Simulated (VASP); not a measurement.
# Al3GaN4 (P-4m2) in VASP: notebook, part 2 of 2

VASP 6.6.1.

## 3. Relaxation of cell and atoms, PBE

File INCAR:

```
SYSTEM = Al3GaN4
PREC = Accurate ; ENCUT = 600
EDIFF = 1E-7 ; ISMEAR = 0
SIGMA = 0.01 ; LREAL = .False.
LASPH = .True. ; NELM = 120
ALGO = Normal ; ISIF = 3
LWAVE = .False. ; LCHARG = .False.
GGA = PE ; IBRION = 2
NSW = 80 ; EDIFFG = -0.001
GGA_COMPAT = .False. ; NELMIN = 4
```

File KPOINTS:

```
regular mesh
0
Gamma
  8 8 4
  0 0 0
```

File POSCAR:

```
Al3GaN4
1.0
    3.1420120000      0.0000000000      0.0000000000
    0.0000000000      3.1420120000      0.0000000000
    0.0000000000      0.0000000000      8.8599901000
Al Ga N
3 1 4
Direct
    0.5000000000      0.5000000000      0.2541720000
    0.0000000000      0.0000000000      0.5000000000
    0.5000000000      0.5000000000      0.7458280000
    0.0000000000      0.0000000000      0.0000000000
    0.5000000000      0.0000000000      0.1327890000
    0.0000000000      0.5000000000      0.3769740000
    0.5000000000      0.0000000000      0.6230260000
    0.0000000000      0.5000000000      0.8672110000
```

Potentials or basis: VASP PAW PBE potentials, release 64 (Al, Ga_d, N).

Launch:

```sh
> cat potpaw_PBE.64/Al/POTCAR potpaw_PBE.64/Ga_d/POTCAR potpaw_PBE.64/N/POTCAR > POTCAR
> mpirun -np 1 vasp_std > vasp.out
```

OUTCAR:

```text
SYSTEM = Al3GaN4
   PREC = Accurate
   ENCUT = 600
   EDIFF = 1E-7
   ISMEAR = 0
   LREAL = .False.
   LASPH = .True.
   NELM = 120
   ISIF = 3
   GGA = PE
   IBRION = 2
   NSW = 80
   EDIFFG = -0.001
   NELMIN = 4

 ion  position               nearest neighbor table
   1  0.500  0.500  0.254-   5 1.90   5 1.90   6 1.91   6 1.91   2 3.11   2 3.11   2 3.11   2 3.11

   2  0.000  0.000  0.500-   6 1.91   7 1.91   6 1.91   7 1.91   1 3.11   3 3.11   1 3.11   1 3.11
                             3 3.11   3 3.11   1 3.11   3 3.11
   3  0.500  0.500  0.746-   8 1.90   8 1.90   7 1.91   7 1.91   2 3.11   2 3.11   2 3.11   2 3.11

   4  0.000  0.000  0.000-   5 1.96   8 1.96   8 1.96   5 1.96
   5  0.500  0.000  0.133-   1 1.90   1 1.90   4 1.96   4 1.96
   6  0.000  0.500  0.377-   1 1.91   1 1.91   2 1.91   2 1.91
   7  0.500  0.000  0.623-   3 1.91   3 1.91   2 1.91   2 1.91
   8  0.000  0.500  0.867-   3 1.90   3 1.90   4 1.96   4 1.96

  LATTYP: Found a simple tetragonal cell.
 ALAT       =     3.1420120000
 C/A-ratio  =     2.8198460413

  Lattice vectors:

 A1 = (   3.1420120000,   0.0000000000,   0.0000000000)
 A2 = (   0.0000000000,   3.1420120000,   0.0000000000)
 A3 = (   0.0000000000,   0.0000000000,   8.8599901000)

Analysis of symmetry for initial positions (statically):
=====================================================================
 Subroutine PRICEL returns:
 Original cell was already a primitive cell.

 Routine SETGRP: Setting up the symmetry group for a
 simple tetragonal supercell.

 Subroutine GETGRP returns: Found  8 space group operations
 (whereof  8 operations were pure point group operations)
 out of a pool of 16 trial point group operations.

The static configuration has the point symmetry D_2d.

Analysis of symmetry for dynamics (positions and initial velocities):
=====================================================================
 Subroutine PRICEL returns:
[... 164 lines left out ...]

 Free energy of the ion-electron system (eV)
  ---------------------------------------------------
  ext. energy  EPLUGINS =         0.00000000
  ---------------------------------------------------
  free energy    TOTEN  =       -56.68066719 eV

  energy without entropy =      -56.68066719  energy(sigma->0) =      -56.68066719

------------------------ aborting loop because EDIFF is reached ----------------------------------------

  FORCE on cell =-STRESS in cart. coord.  units (eV):
  Direction    XX          YY          ZZ          XY          YZ          ZX
  --------------------------------------------------------------------------------------
  -------------------------------------------------------------------------------------
  Total       -0.1705593     -0.1705593     -0.1544386      0.0000000      0.0000000      0.0000000
  in kB       -3.1241877     -3.1241877     -2.8288989      0.0000000      0.0000000      0.0000000
  external PRESSURE =      -3.0257581 kB  Pullay stress =       0.0000000 kB
[... 107 lines left out ...]
  FREE ENERGIE OF THE ION-ELECTRON SYSTEM (eV)
  ---------------------------------------------------
  free  energy   TOTEN  =       -56.6808263579 eV

  energy  without entropy=      -56.6808263579  energy(sigma->0) =      -56.68082636

[... ionic steps 4 to 9 ...]

--------------------------------------- Ionic step       10  -------------------------------------------

 number of electron      41.9999994 magnetization

------------------------ aborting loop because EDIFF is reached ----------------------------------------
[... 79 lines left out ...]
--------------------------------------- Ionic step       12  -------------------------------------------

 number of electron      41.9999994 magnetization

 Free energy of the ion-electron system (eV)
  ---------------------------------------------------
  ext. energy  EPLUGINS =         0.00000000
  ---------------------------------------------------
  free energy    TOTEN  =       -56.68083951 eV

  energy without entropy =      -56.68083951  energy(sigma->0) =      -56.68083951

 E-fermi :   5.6736     XC(G=0): -11.0298

 val. band max:        5.6257983297   @ k =   0.0000   0.0000   0.0000
 cond. band min:       8.8527505545   @ k =   0.0000   0.0000   0.0000
 fundamental gap:      3.2269522249
 Fermi energy:         5.6736139401

 k-point     1 :       0.0000    0.0000    0.0000
  band No.  band energies     occupation
      1      -9.5272      2.00000
      2      -8.7613      2.00000
      3      -8.4301      2.00000
      4      -7.5990      2.00000
      5      -7.2107      2.00000
      6      -7.2107      2.00000
[... 685 lines left out ...]
     25      12.8197      0.00000
     26      13.7010      0.00000

 [... further k-points ...]

------------------------ aborting loop because EDIFF is reached ----------------------------------------

  FORCE on cell =-STRESS in cart. coord.  units (eV):
  Direction    XX          YY          ZZ          XY          YZ          ZX
  --------------------------------------------------------------------------------------
  -------------------------------------------------------------------------------------
  Total       -0.0008832     -0.0008832     -0.0028017      0.0000000      0.0000000      0.0000000
  in kB       -0.0162046     -0.0162046     -0.0514030      0.0000000      0.0000000      0.0000000
  external PRESSURE =      -0.0279374 kB  Pullay stress =       0.0000000 kB
[... 23 lines left out ...]
  FREE ENERGIE OF THE ION-ELECTRON SYSTEM (eV)
  ---------------------------------------------------
  free  energy   TOTEN  =       -56.6808395135 eV

  energy  without entropy=      -56.6808395135  energy(sigma->0) =      -56.68083951

 reached required accuracy - stopping structural energy minimisation
```

Run time: 11 min. Hardware: 1 thread of Oxide Virtual Turin-like, shared host; peak memory 0.28 GiB.

Results:

- Free energy: -56.6808 eV
- Relaxed volume: 10.92 Å³/atom
- Relaxed cell: a = 3.140 Å, b = 3.140 Å, c = 8.856 Å, α = 90.00°, β = 90.00°, γ = 90.00°
- Space group after relaxing (to 0.1 Å): P-4m2 (No. 115)
- Energy gained by relaxing: 0.0 meV/atom
- Ionic steps: 12
- Pressure after relaxing: 0.0 GPa
- Band gap on the k mesh: 3.23 eV

Step by step:
```
step  energy change (eV)  largest force (eV/Å)  pressure (GPa)  volume (Å³)
   1              0.0000                0.0252           -0.30        87.47
   2             -0.0001                0.0150            0.26        87.21
   3             -0.0002                0.0086            0.00        87.32
   4             -0.0002                0.0088            0.04        87.31
   5             -0.0002                0.0049           -0.04        87.34
   6             -0.0002                0.0046           -0.02        87.34
   7             -0.0002                0.0028            0.00        87.33
   8             -0.0002                0.0026            0.00        87.33
   9             -0.0002                0.0024            0.01        87.32
  10             -0.0002                0.0024            0.00        87.33
  11             -0.0002                0.0023            0.00        87.32
  12             -0.0002                0.0003            0.00        87.33
```

Final structure:
```
Al Ga N
1.0
     3.14019    0.00000    0.00000
     0.00000    3.14019    0.00000
     0.00000    0.00000    8.85599
Al Ga N
3 1 4
Direct
  0.50000 0.50000 0.25426
  0.00000 0.00000 0.50000
  0.50000 0.50000 0.74574
  0.00000 0.00000 0.00000
  0.50000 0.00000 0.13295
  0.00000 0.50000 0.37701
  0.50000 0.00000 0.62299
  0.00000 0.50000 0.86705
```

A k mesh can miss the band edges.
